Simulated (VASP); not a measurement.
# KPt (P3m1) in VASP: notebook

Runs on KPt. Level: PBE. Tasks: single point.

All numbers are computed with VASP 6.6.1; they aren't measurements. Logs are shortened: lines on timing, memory, paths and dates and some standing lists are left out, and cuts for length are marked.

### Step 1. The cell of the first run

The structure is trigonal, space group P3m1 (No. 156). Conventional cell: a = 3.001 Å, b = 3.001 Å, c = 5.346 Å, α = 90.00°, β = 90.00°, γ = 120.00°. Within 4.0 Å of K (site symmetry 3m) lie 6 K at 3.00 Å and 6 Pt at 3.10 to 3.27 Å. Pt (site symmetry 3m) has 6 Pt at 3.00 Å and 6 K at 3.10 to 3.27 Å within 4.0 Å.

### Step 2. Single point, PBE (all Pt atoms moved -0.100 Å, as atom 2 along Cartesian [0 0 1])

File INCAR:

```
SYSTEM = KPt
PREC = Accurate
ENCUT = 520
EDIFF = 1E-7
ISMEAR = 0
SIGMA = 0.15
LREAL = .False.
LASPH = .True.
NELM = 100
ALGO = Normal
ISIF = 2
LWAVE = .False.
LCHARG = .False.
GGA = PE
NBANDS = 16
```

File KPOINTS:

```
Automatic mesh
0
Gamma
  18 18 10
  0 0 0
```

File POSCAR:

```
KPt
1.0
    3.0008472788      0.0000000000      0.0000000000
   -1.5004236394      2.5988099763      0.0000000000
    0.0000000000      0.0000000000      5.3455780000
K Pt
1 1
Direct
    0.3333333333      0.6666666667      0.5000000000
    0.0000000000      0.0000000000     -0.0187070509
```

Potentials or basis: VASP PAW PBE potentials, release 64 (K_sv, Pt).

Run with:

```bash
$ cat potpaw_PBE.64/K_sv/POTCAR potpaw_PBE.64/Pt/POTCAR > POTCAR
$ mpirun -np 1 vasp_std > vasp.out
```

OUTCAR:

```text
SYSTEM = KPt
   PREC = Accurate
   ENCUT = 520
   EDIFF = 1E-7
   ISMEAR = 0
   LREAL = .False.
   LASPH = .True.
   NELM = 100
   ISIF = 2
   GGA = PE

 ion  position               nearest neighbor table
   1  0.333  0.667  0.500-   2 3.10   2 3.10   2 3.10   2 3.27   2 3.27   2 3.27
   2  0.000  0.000  0.981-   1 3.10   1 3.10   1 3.10   1 3.27   1 3.27   1 3.27

  LATTYP: Found a hexagonal cell.
 ALAT       =     3.0008472788
 C/A-ratio  =     1.7813562315

  Lattice vectors:

 A1 = (   3.0008472788,   0.0000000000,   0.0000000000)
 A2 = (  -1.5004236394,   2.5988099763,   0.0000000000)
 A3 = (   0.0000000000,   0.0000000000,   5.3455780000)

Analysis of symmetry for initial positions (statically):
=====================================================================
 Subroutine PRICEL returns:
 Original cell was already a primitive cell.

 Routine SETGRP: Setting up the symmetry group for a
 hexagonal supercell.

 Subroutine GETGRP returns: Found  6 space group operations
 (whereof  6 operations were pure point group operations)
 out of a pool of 24 trial point group operations.

The static configuration has the point symmetry C_3v.

Analysis of symmetry for dynamics (positions and initial velocities):
=====================================================================
 Subroutine PRICEL returns:
 Original cell was already a primitive cell.

 Routine SETGRP: Setting up the symmetry group for a
 hexagonal supercell.

 Subroutine GETGRP returns: Found  6 space group operations
 (whereof  6 operations were pure point group operations)
 out of a pool of 24 trial point group operations.

The dynamic configuration has the point symmetry C_3v.

 Subroutine INISYM returns: Found  6 space group operations
 (whereof  6 operations are pure point group operations),
 and found     1 'primitive' translations

----------------------------------------------------------------------------------------

                                     Primitive cell

  volume of cell :      41.6882

  direct lattice vectors                    reciprocal lattice vectors
     3.000847279  0.000000000  0.000000000     0.333239218  0.192395752  0.000000000
    -1.500423639  2.598809976  0.000000000     0.000000000  0.384791504  0.000000000
     0.000000000  0.000000000  5.345578000     0.000000000  0.000000000  0.187070509

  length of vectors
     3.000847279  3.000847279  5.345578000     0.384791504  0.384791504  0.187070509

  position of ions in fractional coordinates (direct lattice)
     0.333333333  0.666666667  0.500000000
     0.000000000  0.000000000  0.981292949

  ion indices of the primitive-cell ions
   primitive index   ion index
                 1           1
                 2           2

----------------------------------------------------------------------------------------

 KPOINTS: Automatic mesh

Automatic generation of k-mesh.
 Grid dimensions read from file:
 generate k-points for:   18   18   10

 Generating k-lattice:

  Cartesian coordinates                     Fractional coordinates (reciprocal lattice)
     0.018513290  0.010688653  0.000000000     0.055555556  0.000000000  0.000000000
     0.000000000  0.021377306  0.000000000     0.000000000  0.055555556  0.000000000
     0.000000000  0.000000000  0.018707051     0.000000000  0.000000000  0.100000000

  Length of vectors
     0.021377306  0.021377306  0.018707051

  Shift w.r.t. Gamma in fractional coordinates (k-lattice)
     0.000000000  0.000000000  0.000000000

 Subroutine IBZKPT returns following result:
 ===========================================

 Found    330 irreducible k-points:

 Following reciprocal coordinates:
            Coordinates               Weight
  0.000000  0.000000  0.000000      1.000000
  0.055556 -0.000000  0.000000      6.000000
  0.111111 -0.000000  0.000000      6.000000
  0.166667 -0.000000  0.000000      6.000000
  0.222222 -0.000000  0.000000      6.000000
  0.277778  0.000000  0.000000      6.000000
[... 16 lines left out ...]
  0.333333  0.111111  0.000000     12.000000
  0.388889  0.111111  0.000000     12.000000
 [... further k-points ...]
   k-points           NKPTS =    330   k-points in BZ     NKDIM =    330   number of bands    NBANDS=     16
   number of dos      NEDOS =    301   number of ions     NIONS =      2
   total plane-waves  NPLWV =  23040
   dimension x,y,z NGX =    24 NGY =   24 NGZ =   40
   dimension x,y,z NGXF=    48 NGYF=   48 NGZF=   80
   ions per type =               1   1
   NGX,Y,Z   is equivalent  to a cutoff of  13.30, 13.30, 12.44 a.u.
   NGXF,Y,Z  is equivalent  to a cutoff of  26.59, 26.59, 24.88 a.u.
 SYSTEM =  KPt
   PREC   = accura    normal or accurate (medium, high low for compatibility)
   ISTART =      0    job   : 0-new  1-cont  2-samecut
   ICHARG =      2    charge: 1-file 2-atom 10-const
   ISPIN  =      1    spin polarized calculation?
   LNONCOLLINEAR =      F non collinear calculations
   LSORBIT =      F    spin-orbit coupling
   LASPH  =      T    aspherical Exc in radial PAW
   ENCUT  =  520.0 eV  38.22 Ry    6.18 a.u.   5.58  5.58  9.94*2*pi/ulx,y,z
   NELM   =    100;   NELMIN=  2; NELMDL= -5     # of ELM steps
   EDIFF  = 0.1E-06   stopping-criterion for ELM
   LREAL  =      F    real-space projection
   EDIFFG = 0.1E-05   stopping-criterion for IOM
   NSW    =      0    number of steps for IOM
   IBRION =     -1    ionic relax: 0-MD 1-quasi-New 2-CG
   NFREE  =      0    steps in history (QN), initial steepest desc. (CG)
   ISIF   =      2    stress and relaxation
   ISYM   =      2    0-nonsym 1-usesym 2-fastsym
   POTIM  = 0.5000    time-step for ionic-motion
   TEBEG  =    0.0;   TEEND  =   0.0 temperature during run
   PSTRESS=    0.0 pullay stress
   NELECT =      19.0000    total number of electrons
   NUPDOWN=      -1.0000    fix difference up-down
   EMIN   =  10.00;   EMAX   =-10.00  energy-range for DOS
   EFERMI =   0.00;   METHOD = LEGACY
   ISMEAR =     0;   SIGMA  =   0.15  broadening in eV -4-tet -1-fermi 0-gaus
   EFERMI_NEDOS =   21; number of points for ismear=-14 and -15
   IALGO  =     38    algorithm
   IMIX   =      4    mixing-type and parameters
     AMIX     =   0.40;   BMIX     =  1.00
     AMIX_MAG =   1.60;   BMIX_MAG =  1.00
  volume/ion in A,a.u.               =      20.84       140.66
  Fermi-wavevector in a.u.,A,eV,Ry     =   1.259858  2.380787 21.595748  1.587243
  Thomas-Fermi vector in A             =   2.393397
   LORBIT       =      0    0 simple, 1 ext, 2 COOP (PROOUT), +10 PAW based schemes
   GGA     = PE    functional components
   LHFCALC =     F    Hartree Fock is set to
   AEXX    =    0.0000 exact exchange contribution
   IVDW    =     0    specifies the selected vdW correction
   LEPSILON=     F    determine dielectric tensor
   LRPA    =     F    only Hartree local field effects (RPA)
 non-spin polarized calculation
 Gauss-broadening in eV      SIGMA  =   0.15
  energy-cutoff  :      520.00
  volume of cell :       41.69
 maximum number of plane-waves:      1148
 NGX is ok and might be reduce to    24
   NGX = 11   NGY = 11   NGZ = 19

 number of electron      19.0000003 magnetization

 Free energy of the ion-electron system (eV)
  ---------------------------------------------------
  ext. energy  EPLUGINS =         0.00000000
  ---------------------------------------------------
  free energy    TOTEN  =        -6.57664340 eV

  energy without entropy =       -6.56685126  energy(sigma->0) =       -6.57174733

 E-fermi :   5.4603     XC(G=0): -10.6093

 val. band max:        5.4569260160   @ k =   0.2222   0.1667   0.3000
 cond. band min:       5.4680947198   @ k =  -0.1667   0.3889   0.4000
 fundamental gap:      0.0111687039
 Fermi energy:         5.4603380624

 k-point     1 :       0.0000    0.0000    0.0000
  band No.  band energies     occupation
      1     -26.8483      2.00000
      2     -10.1120      2.00000
      3      -9.2173      2.00000
      4      -9.2173      2.00000
      5      -0.9074      2.00000
      6       2.1840      2.00000
[... 8 lines left out ...]
     15      14.5648      0.00000
     16      14.5648      0.00000

 k-point     2 :       0.0556   -0.0000    0.0000
  band No.  band energies     occupation
      1     -26.8347      2.00000
      2     -10.0983      2.00000
      3      -9.2946      2.00000
      4      -9.2325      2.00000
      5      -0.8101      2.00000
      6       2.2280      2.00000
[... 8 lines left out ...]
     15      14.4905      0.00000
     16      14.5330      0.00000

 k-point     3 :       0.1111   -0.0000    0.0000
  band No.  band energies     occupation
      1     -26.7953      2.00000
      2     -10.0587      2.00000
      3      -9.5120      2.00000
      4      -9.2760      2.00000
      5      -0.5255      2.00000
      6       2.3469      2.00000
[... 8 lines left out ...]
     15      14.3498      0.00000
     16      14.4434      0.00000

 k-point     4 :       0.1667   -0.0000    0.0000
  band No.  band energies     occupation
      1     -26.7340      2.00000
      2      -9.9973      2.00000
      3      -9.8319      2.00000
      4      -9.3417      2.00000
      5      -0.0798      2.00000
      6       2.4964      2.00000
[... 8 lines left out ...]
     15      14.2747      0.00000
     16      14.3113      0.00000
[... 324 lines left out ...]
 k-point    22 :       0.2778    0.1111    0.0000
  band No.  band energies     occupation
      1     -26.4727      2.00000
      2     -10.9161      2.00000
      3      -9.7347      2.00000
      4      -9.7296      2.00000
      5       1.4982      2.00000
      6       2.6702      2.00000
[... 8 lines left out ...]
     15      13.5889      0.00000
     16      15.3738      0.00000

 k-point    23 :       0.3333    0.1111    0.0000
  band No.  band energies     occupation
      1     -26.4098      2.00000
      2     -11.1515      2.00000
      3      -9.8127      2.00000
      4      -9.6714      2.00000
      5       1.4903      2.00000
      6       2.4768      2.00000
[... 8 lines left out ...]
     15      13.3296      0.00000
     16      15.2172      0.00000

 k-point    24 :       0.3889    0.1111    0.0000
  band No.  band energies     occupation
      1     -26.3682      2.00000
      2     -11.3027      2.00000
      3      -9.8660      2.00000
      4      -9.6295      2.00000
      5       1.4384      2.00000
      6       2.3552      2.00000
[... 8 lines left out ...]
     15      13.6910      0.00000
     16      15.0527      0.00000

 [... further k-points ...]
[... 5 lines left out ...]
  --------------------------------------------------------------------------------------
  -------------------------------------------------------------------------------------
  Total        0.1094303      0.1094303      0.3363074      0.0000000      0.0000000     -0.0000000
  in kB        4.2056708      4.2056708     12.9251000      0.0000000      0.0000000     -0.0000000
  external PRESSURE =       7.1121472 kB  Pullay stress =       0.0000000 kB

 VOLUME and BASIS-vectors are now :
 -----------------------------------------------------------------------------
  energy-cutoff  :      520.00
  volume of cell :       41.69
      direct lattice vectors                 reciprocal lattice vectors
     3.000847279  0.000000000  0.000000000     0.333239218  0.192395752  0.000000000
    -1.500423639  2.598809976  0.000000000     0.000000000  0.384791504  0.000000000
     0.000000000  0.000000000  5.345578000     0.000000000  0.000000000  0.187070509

 POSITION                                       TOTAL-FORCE (eV/Angst)
 -----------------------------------------------------------------------------------
     -0.00000      1.73254      2.67279        -0.000000      0.000000     -0.399534
      0.00000      0.00000      5.24558         0.000000     -0.000000      0.399534
 -----------------------------------------------------------------------------------
    total drift:                                0.000000     -0.000000      0.000016

  FREE ENERGIE OF THE ION-ELECTRON SYSTEM (eV)
  ---------------------------------------------------
  free  energy   TOTEN  =        -6.5766433999 eV

  energy  without entropy=       -6.5668512614  energy(sigma->0) =       -6.57174733
```

Wall time 97 s (1 thread of Intel Xeon 6975P-C (Granite Rapids), shared host); peak memory 0.34 GiB.

Results:

```yaml
Free_energy: -6.5766 eV
Pressure: 0.7 GPa
Largest_force: 0.400 eV/Å
Band_gap_on_the_k_mesh: zero (an odd number of electrons rules out a gap without spin polarisation)
```

Forces on the atoms (eV/Å):
```
K    0.000  0.000 -0.400
Pt   0.000  0.000  0.400
```

Stress tensor (GPa, compression positive):
```
0.42 0.00 0.00
0.00 0.42 0.00
0.00 0.00 1.29
```

Levels at points of the mesh, in eV from the Fermi level:
```csv
k point,band 7,band 8,band 9,band 10,band 11,band 12,band 13,band 14
"(0.00, 0.00, 0.00)",-2.30,-2.30,-0.96,-0.96,1.65,2.04,5.71,5.71
"(0.50, 0.00, 0.00)",-2.19,-1.48,0.12,0.53,1.91,2.40,3.62,8.19
"(0.00, 0.00, 0.50)",-2.31,-2.31,-1.34,-0.97,-0.97,2.95,5.85,5.85
"(0.50, 0.00, 0.50)",-2.48,-1.38,0.12,1.09,1.61,2.91,4.73,7.15
```

Caveat: the cell differs from its parent crystal (all Pt atoms moved -0.100 Å, as atom 2 along Cartesian [0 0 1]); spin-orbit coupling is left out, which moves the levels of the heavy elements.

### Step 3. Single point, PBE (all Pt atoms moved -0.050 Å, as atom 2 along Cartesian [0 0 1])

File INCAR:

```
SYSTEM = KPt
  ALGO = Normal
  EDIFF = 1E-6
  ENCUT = 520
  GGA = PE
  ISIF = 2
  ISMEAR = 0
  LASPH = .True.
  LCHARG = .False.
  LREAL = .False.
  LWAVE = .False.
  NBANDS = 16
  NELM = 100
  PREC = Accurate
  SIGMA = 0.15
```

File KPOINTS:

```
k-points
0
Gamma
  18 18 10
  0 0 0
```

Changes to POSCAR since step 2:

```diff
@@ -9,2 +9,2 @@
     0.3333333333      0.6666666667      0.5000000000
-    0.0000000000      0.0000000000     -0.0187070509
+    0.0000000000      0.0000000000     -0.0093535255
```

Potentials or basis: VASP PAW PBE potentials, release 64 (K_sv, Pt).

Run with:

```bash
$ cat potpaw_PBE.64/K_sv/POTCAR potpaw_PBE.64/Pt/POTCAR > POTCAR
$ mpirun -np 1 vasp_std > vasp.out
```

Run time: 77 s. Hardware: 1 thread of Intel Xeon 6975P-C (Granite Rapids), shared host; peak memory 0.34 GiB.

Results (log left out):

```yaml
Free_energy: -6.5916 eV
Pressure: 0.5 GPa
Largest_force: 0.198 eV/Å
Band_gap_on_the_k_mesh: zero (an odd number of electrons rules out a gap without spin polarisation)
```

Forces on the atoms (eV/Å):
```
K    0.000  0.000 -0.198
Pt   0.000  0.000  0.198
```

Stress tensor (GPa, compression positive):
```
0.31 0.00 0.00
0.00 0.31 0.00
0.00 0.00 0.90
```

Levels at points of the mesh, in eV from the Fermi level:
```tsv
k point	band 6	band 7	band 8	band 9	band 10	band 11	band 12	band 13	band 14	band 15
(0.00, 0.00, 0.00)	-3.28	-2.29	-2.29	-0.96	-0.96	1.67	1.99	5.69	5.69	9.09
(0.50, 0.00, 0.00)	-3.21	-2.19	-1.48	0.12	0.52	1.90	2.38	3.62	8.19	9.39
(0.00, 0.00, 0.50)	-2.45	-2.31	-2.31	-1.35	-0.96	-0.96	2.93	5.83	5.83	9.09
(0.50, 0.00, 0.50)	-3.41	-2.48	-1.37	0.12	1.09	1.59	2.91	4.72	7.14	7.34
```

Caveat: the cell differs from its parent crystal (all Pt atoms moved -0.050 Å, as atom 2 along Cartesian [0 0 1]); spin-orbit coupling is left out, which moves the levels of the heavy elements.

### Step 4. Single point, PBE (all Pt atoms moved +0.025 Å, as atom 2 along Cartesian [0 0 1])

File INCAR:

```
SYSTEM = KPt
PREC = Accurate
ENCUT = 520
EDIFF = 1E-6
ISMEAR = 0
SIGMA = 0.15
LREAL = .FALSE.
LASPH = .TRUE.
NELM = 100
ALGO = Normal
ISIF = 2
LWAVE = .FALSE.
LCHARG = .FALSE.
GGA = PE
NBANDS = 16
```

File KPOINTS:

```
Automatic mesh
0
G
  18 18 10
  0 0 0
```

Changes to POSCAR since step 3:

```diff
@@ -9,2 +9,2 @@
     0.3333333333      0.6666666667      0.5000000000
-    0.0000000000      0.0000000000     -0.0093535255
+    0.0000000000      0.0000000000      0.0046767627
```

Run with:

```bash
$ cat potpaw_PBE.64/K_sv/POTCAR potpaw_PBE.64/Pt/POTCAR > POTCAR
$ mpirun -np 1 vasp_std > vasp.out
```

It took 72 s on 1 thread of Intel Xeon 6975P-C (Granite Rapids), shared host; peak memory 0.34 GiB.

It converged, with:

```yaml
Free_energy: -6.5953 eV
Pressure: 0.4 GPa
Largest_force: 0.099 eV/Å
Band_gap_on_the_k_mesh: zero (an odd number of electrons rules out a gap without spin polarisation)
```

Forces on the atoms (eV/Å):
```
K    0.000  0.000  0.099
Pt   0.000  0.000 -0.099
```

Stress tensor (GPa, compression positive):
```
0.27 0.00 0.00
0.00 0.27 0.00
0.00 0.00 0.78
```

Levels at points of the mesh, in eV from the Fermi level:
```
           k point  band 6  band 7  band 8  band 9  band 10  band 11  band 12  band 13  band 14  band 15
(0.00, 0.00, 0.00)   -3.28   -2.29   -2.29   -0.96    -0.96     1.67     1.98     5.69     5.69     9.09
(0.50, 0.00, 0.00)   -3.21   -2.19   -1.47    0.12     0.52     1.90     2.38     3.62     8.18     9.42
(0.00, 0.00, 0.50)   -2.45   -2.31   -2.31   -1.35    -0.96    -0.96     2.92     5.83     5.83     9.09
(0.50, 0.00, 0.50)   -3.41   -2.48   -1.37    0.12     1.09     1.58     2.91     4.71     7.14     7.36
```

Caveat: the cell differs from its parent crystal (all Pt atoms moved +0.025 Å, as atom 2 along Cartesian [0 0 1]); spin-orbit coupling is left out, which moves the levels of the heavy elements.

### Step 5. Overview

```csv
cell,gap on the mesh (eV),pressure (GPa),largest force (eV/Å)
"as given, atomic positions A",none,0.7,0.40
"as given, atomic positions B",none,0.5,0.20
"as given, atomic positions C",none,0.4,0.10
```

Alike in all rows: task single point; level PBE; potentials or basis VASP PAW PBE potentials, release 64 (K_sv, Pt); no spin polarisation; k mesh 18 × 18 × 10; cutoff (eV) 520; smearing gaussian 0.15 eV.

Caveats: spin-orbit coupling is left out, which moves the levels of the heavy elements.

Absolute energies hang on the potentials; compare differences alone.
